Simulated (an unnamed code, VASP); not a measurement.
Ge: VASP beside the unnamed code

```
Ge
1.0
     0.00000    2.81077    2.81077
     2.81077    0.00000    2.81077
     2.81077    2.81077    0.00000
Ge
2
Cartesian
  0.0000 0.0000 0.0000
  1.4054 1.4054 1.4054
```

Alike in both runs: functional LDA; k mesh 12 × 12 × 12; occupations gaussian, width 0.1 eV; no spin polarisation.

The unnamed code relaxed the structure, and its values are those at the end. VASP's run is a single point on that final structure, the one shown.

|  | VASP | unnamed code |
| --- | --- | --- |
| version | VASP 6.6.1 | unnamed code |
| potentials or method | VASP PAW LDA potentials, release 64 (Ge_d), cutoff 500 eV | scalar-relativistic, plane waves, PAW |
| valence electrons in the cell | 28 | 28 |

|  | VASP | unnamed code | unnamed code less VASP |
| --- | --- | --- | --- |
| gap on the k mesh at the Fermi level (eV) | none | none | - |
| pressure (GPa) | 0.2 | 0.0 | -0.16 |

LDA's correlation is that of Perdew and Zunger in VASP and of Perdew and Wang (1992) in the unnamed code. A gap of «none» marks a metal or a gap that the smearing closes.

How long it took:

|  | VASP | unnamed code |
| --- | --- | --- |
| wall time | not given | 4.8 s |
| run on | 1 core | 4 threads |
| processor | Intel Xeon 6975P-C | Arm Neoverse V1 |
| launch command | `mpirun -np 1 vasp_std > vasp.out` | `dft run input.yaml --threads 4 --pin off --max-ram 10240MiB --backend cpu --events-out ev --progress --plain --runs-dir out` |

Each run was timed once on a host shared with other jobs, which can slow it. The unnamed code's time covers its whole relaxation, of 5 steps. The unnamed code was a development build. These times show the scale of the cost.
